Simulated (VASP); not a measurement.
# NaCI (P1) in VASP: single point with PBE

Aim: the single point of NaCI with PBE.

Everything below comes from runs of VASP 6.6.1. Logs are shortened: lines on timing, memory, paths and dates and some standing lists are left out, and cuts for length are marked.

### 1 The cell of the first run

The typed cell holds 3 atoms: a = 4.909 Å, b = 4.787 Å, c = 5.011 Å, α = 58.56°, β = 57.98°, γ = 59.96°.

### 2 Single point, PBE

Input file INCAR:

```
ALGO     = Normal         # electronic algorithm
EDIFF    = 1E-6           # SCF threshold, eV
ENCUT    = 600            # plane-wave cutoff, eV
GGA      = PE             # functional
GGA_COMPAT= False        
ISIF     = 2              # what is computed and relaxed
ISMEAR   = -1             # smearing method
LASPH    = True           # aspherical terms in the spheres
LCHARG   = False          # write CHGCAR
LREAL    = False          # projectors in reciprocal space
LWAVE    = False          # write WAVECAR
NBANDS   = 16             # bands
NELM     = 120            # most SCF steps
PREC     = Accurate       # precision mode
SIGMA    = 0.15           # smearing width, eV
```

Input file KPOINTS:

```
Automatic mesh
0
Gamma
  2 2 2
  0.5 0.5 0.5
```

Input file POSCAR:

```
NaCI
1.0
   -3.5625580000      0.0503410000      3.3769550000
   -0.0984510000      3.4388220000      3.3288450000
   -3.5805220000      3.5048970000      0.0323760000
Na I C
1 1 1
Direct
    0.3429210000      0.6019180000      0.3124980000
    0.5671990000      0.7343330000      0.5570340000
    1.0432720000      1.3466210000      1.0498940000
```

Potentials or basis: VASP PAW PBE potentials, release 64 (Na_pv, I, C).

Run with:

```console
cat potpaw_PBE.64/Na_pv/POTCAR potpaw_PBE.64/I/POTCAR potpaw_PBE.64/C/POTCAR > POTCAR
mpirun -np 1 vasp_std > vasp.out
```

OUTCAR:

```text
EDIFF = 1E-6
   ENCUT = 600
   GGA = PE
   ISIF = 2
   ISMEAR = -1
   LASPH = True
   LREAL = False
   NELM = 120
   PREC = Accurate

 ion  position               nearest neighbor table
   1  0.343  0.602  0.312-   2 2.46   2 3.12   2 3.14
   2  0.567  0.734  0.557-   1 2.46   1 3.12   1 3.14
   3  0.043  0.347  0.050-

  LATTYP: Found a triclinic cell.
 ALAT       =     4.7954032388
 B/A-ratio  =     2.4951470353
 C/A-ratio  =     1.0105605496
 COS(alpha) =     0.0069673561
 COS(beta)  =     0.5025994858
 COS(gamma) =     0.8174629332

  Lattice vectors:

 A1 = (   3.4820710000,  -0.0660750000,   3.2964690000)
 A2 = (   7.0805570000,  -7.0255280000,   6.6086720000)
 A3 = (   3.4641070000,   3.3884810000,  -0.0481100000)

Analysis of symmetry for initial positions (statically):
=====================================================================
 Subroutine PRICEL returns:
 Original cell was already a primitive cell.

 Routine SETGRP: Setting up the symmetry group for a
 triclinic supercell.

 Subroutine GETGRP returns: Found  1 space group operations
 (whereof  1 operations were pure point group operations)
 out of a pool of  2 trial point group operations.

The static configuration has the point symmetry C_1 .

Analysis of symmetry for dynamics (positions and initial velocities):
=====================================================================
 Subroutine PRICEL returns:
 Original cell was already a primitive cell.

 Routine SETGRP: Setting up the symmetry group for a
 triclinic supercell.

 Subroutine GETGRP returns: Found  1 space group operations
 (whereof  1 operations were pure point group operations)
 out of a pool of  2 trial point group operations.

The dynamic configuration has the point symmetry C_1 .

 Subroutine INISYM returns: Found  1 space group operations
 (whereof  1 operations are pure point group operations),
 and found     1 'primitive' translations

----------------------------------------------------------------------------------------

[... 64 lines left out ...]
   PREC   = accura    normal or accurate (medium, high low for compatibility)
   ISTART =      0    job   : 0-new  1-cont  2-samecut
   ICHARG =      2    charge: 1-file 2-atom 10-const
   ISPIN  =      1    spin polarized calculation?
   LNONCOLLINEAR =      F non collinear calculations
   LSORBIT =      F    spin-orbit coupling
   LASPH  =      T    aspherical Exc in radial PAW
   ENCUT  =  600.0 eV  44.10 Ry    6.64 a.u.   9.80  9.56 10.01*2*pi/ulx,y,z
   NELM   =    120;   NELMIN=  2; NELMDL= -5     # of ELM steps
   EDIFF  = 0.1E-05   stopping-criterion for ELM
   LREAL  =      F    real-space projection
   EDIFFG = 0.1E-04   stopping-criterion for IOM
   NSW    =      0    number of steps for IOM
   IBRION =     -1    ionic relax: 0-MD 1-quasi-New 2-CG
   NFREE  =      0    steps in history (QN), initial steepest desc. (CG)
   ISIF   =      2    stress and relaxation
   ISYM   =      2    0-nonsym 1-usesym 2-fastsym
   POTIM  = 0.5000    time-step for ionic-motion
   TEBEG  =    0.0;   TEEND  =   0.0 temperature during run
   PSTRESS=    0.0 pullay stress
   NELECT =      18.0000    total number of electrons
   NUPDOWN=      -1.0000    fix difference up-down
   EMIN   =  10.00;   EMAX   =-10.00  energy-range for DOS
   EFERMI =   0.00;   METHOD = LEGACY
   ISMEAR =    -1;   SIGMA  =   0.15  broadening in eV -4-tet -1-fermi 0-gaus
   EFERMI_NEDOS =   21; number of points for ismear=-14 and -15
   IALGO  =     38    algorithm
   IMIX   =      4    mixing-type and parameters
     AMIX     =   0.40;   BMIX     =  1.00
     AMIX_MAG =   1.60;   BMIX_MAG =  1.00
  volume/ion in A,a.u.               =      26.99       182.17
  Fermi-wavevector in a.u.,A,eV,Ry     =   0.991670  1.873985 13.380104  0.983410
  Thomas-Fermi vector in A             =   2.123428
   LORBIT       =      0    0 simple, 1 ext, 2 COOP (PROOUT), +10 PAW based schemes
   GGA     = PE    functional components
   LHFCALC =     F    Hartree Fock is set to
   AEXX    =    0.0000 exact exchange contribution
   IVDW    =     0    specifies the selected vdW correction
   LEPSILON=     F    determine dielectric tensor
   LRPA    =     F    only Hartree local field effects (RPA)
 non-spin polarized calculation
  energy-cutoff  :      600.00
  volume of cell :       80.98
 maximum number of plane-waves:      2718
   NGX = 19   NGY = 19   NGZ = 21

 number of electron      18.0000000 magnetization

 Free energy of the ion-electron system (eV)
  ---------------------------------------------------
  ext. energy  EPLUGINS =         0.00000000
  ---------------------------------------------------
  free energy    TOTEN  =        -6.37486789 eV

  energy without entropy =       -5.97984925  energy(sigma->0) =       -6.17735857

 E-fermi :   2.2361     XC(G=0):  -8.0496

 val. band max:        2.2298530861   @ k =  -0.2500  -0.2500   0.2500
 cond. band min:       2.3433084967   @ k =   0.2500   0.2500   0.2500
 fundamental gap:      0.1134554106
 Fermi energy:         2.2360952978

 k-point     1 :       0.2500    0.2500    0.2500
  band No.  band energies     occupation
      1     -21.6047      2.00000
      2     -21.4975      2.00000
      3     -21.4930      2.00000
      4     -10.8649      2.00000
      5      -6.3474      2.00000
      6      -0.6914      2.00000
[... 53 lines left out ...]
      3     -21.4937      2.00000
      4     -10.6791      2.00000
      5      -6.5250      2.00000
      6      -1.3949      2.00000
[... 8 lines left out ...]
     15      10.1642      0.00000
     16      11.7145      0.00000

------------------------ aborting loop because EDIFF is reached ----------------------------------------

  FORCE on cell =-STRESS in cart. coord.  units (eV):
  Direction    XX          YY          ZZ          XY          YZ          ZX
  --------------------------------------------------------------------------------------
  -------------------------------------------------------------------------------------
  Total        3.5975046      0.6767202     -0.7537380     -2.2704096      1.0217339     -1.8041894
  in kB       71.1732530     13.3882745    -14.9119987    -44.9179239     20.2140461    -35.6941949
  external PRESSURE =      23.2165096 kB  Pullay stress =       0.0000000 kB

 VOLUME and BASIS-vectors are now :
 -----------------------------------------------------------------------------
  energy-cutoff  :      600.00
  volume of cell :       80.98
      direct lattice vectors                 reciprocal lattice vectors
    -3.562558000  0.050341000  3.376955000    -0.142695255 -0.147139283  0.147780180
    -0.098451000  3.438822000  3.328845000     0.146132090  0.147881473  0.151959249
    -3.580522000  3.504897000  0.032376000    -0.141327641  0.142334875 -0.151217058

 POSITION                                       TOTAL-FORCE (eV/Angst)
 -----------------------------------------------------------------------------------
     -2.39984      3.18243      3.17184         1.855477     -1.418980     -1.305859
     -4.08745      4.50614      4.37792        -1.647604      0.977898      0.709822
     -0.36693      1.36902      1.30159        -0.207873      0.441082      0.596038
 -----------------------------------------------------------------------------------
    total drift:                               -0.000391      0.000006     -0.000137

  FREE ENERGIE OF THE ION-ELECTRON SYSTEM (eV)
  ---------------------------------------------------
  free  energy   TOTEN  =        -6.3748678926 eV

  energy  without entropy=       -5.9798492506  energy(sigma->0) =       -6.17735857
```

stdout:

```text
POSCAR found type information on POSCAR NaI C
 POSCAR found :  3 types and       3 ions
 scaLAPACK will be used
 LDA part: xc-table for (Slater+PW92), standard interpolation
 POSCAR, INCAR and KPOINTS ok, starting setup
 FFT: planning ... GRIDC
 FFT: planning ... GRID_SOFT
 FFT: planning ... GRID
 WAVECAR not read
 entering main loop
```

It took 7.3 s on 1 thread of Intel Xeon 6975P-C (Granite Rapids), shared host; peak memory 0.23 GiB.

What came out:

* Free energy: -6.3749 eV
* Pressure: 2.3 GPa
* Largest force: 2.676 eV/Å
* Band gap on the k mesh: zero (bands 9 and 10 overlap by 0.07 eV)

Forces in eV/Å, atoms in the order of the input:
```
Na   1.855 -1.419 -1.306
I   -1.648  0.978  0.710
C   -0.208  0.441  0.596
```

Levels at points of the mesh, in eV from the Fermi level:
| k point | band 7 | band 8 | band 9 | band 10 | band 11 | band 12 |
| --- | --- | --- | --- | --- | --- | --- |
| (0.25, 0.25, 0.25) | -2.81 | -2.36 | -0.22 | -0.08 | 0.11 | 5.11 |

Caveat: the k points lie up to 0.81 Å⁻¹ apart; spin-orbit coupling is left out, which moves the levels of the heavy elements; forces of over 1 eV/Å act on the atoms, so gaps and moduli don't describe the material at rest.
